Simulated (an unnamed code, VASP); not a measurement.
## One calculation of WSeS, two programs

```xyz
3
Lattice="3.1856 0.0000 0.0000 -1.5928 2.7588 0.0000 0.0000 0.0000 30.2000" Properties=species:S:1:pos:R:3 pbc="T T T"
S     1.5928    0.9196    6.9926
W     0.0000    1.8392    8.5196
Se    1.5928    0.9196   10.2178
```

Alike in both runs: functional LDA; k mesh 12 × 12 × 1; occupations gaussian, width 0.03 eV; no spin polarisation.

The unnamed code relaxed the structure, and its values are those at the end. VASP's run is a single point on that final structure, the one shown.

|  | VASP | unnamed code |
| --- | --- | --- |
| version | VASP 6.6.1 | unnamed code |
| potentials or method | VASP PAW LDA potentials, release 64 (S, W_sv, Se), cutoff 400 eV | scalar-relativistic, plane waves, PAW |
| valence electrons in the cell | 26 | 36 |

```tsv
	VASP	unnamed code	unnamed code less VASP
gap on the k mesh at the Fermi level (eV)	1.84	1.83	-0.005
least direct gap on the mesh (eV)	1.89	1.88	-0.006
rms of the force components (eV/Å)	0.044	0.001	-0.0433
```

LDA's correlation is that of Perdew and Zunger in VASP and of Perdew and Wang (1992) in the unnamed code. VASP's potentials hold 26 valence electrons a cell and the unnamed code's 36, so a difference there can come from the potentials and not from the codes. The unnamed code's warnings: slab cell height set, structure snapped to symmetry, xc potential rough in thin density.

Spin-orbit coupling is off throughout.

Run times:

|  | unnamed code | VASP |
| --- | --- | --- |
| wall time | 8.9 s | not given |
| run on | 4 threads | 1 core |
| processor | AMD EPYC 9R45 (Zen 5) | Intel Xeon Platinum 8559C (Emerald Rapids) |
| launch command | `dft run input.yaml --threads 4 --pin off --max-ram 12288MiB --backend cpu --events-out ev --progress --plain --runs-dir out` | `mpirun -np 1 vasp_std > vasp.out` |

Each run was timed once on a shared host, so it is rough. The unnamed code's time covers its whole relaxation, of 6 steps. The unnamed code was a development build.
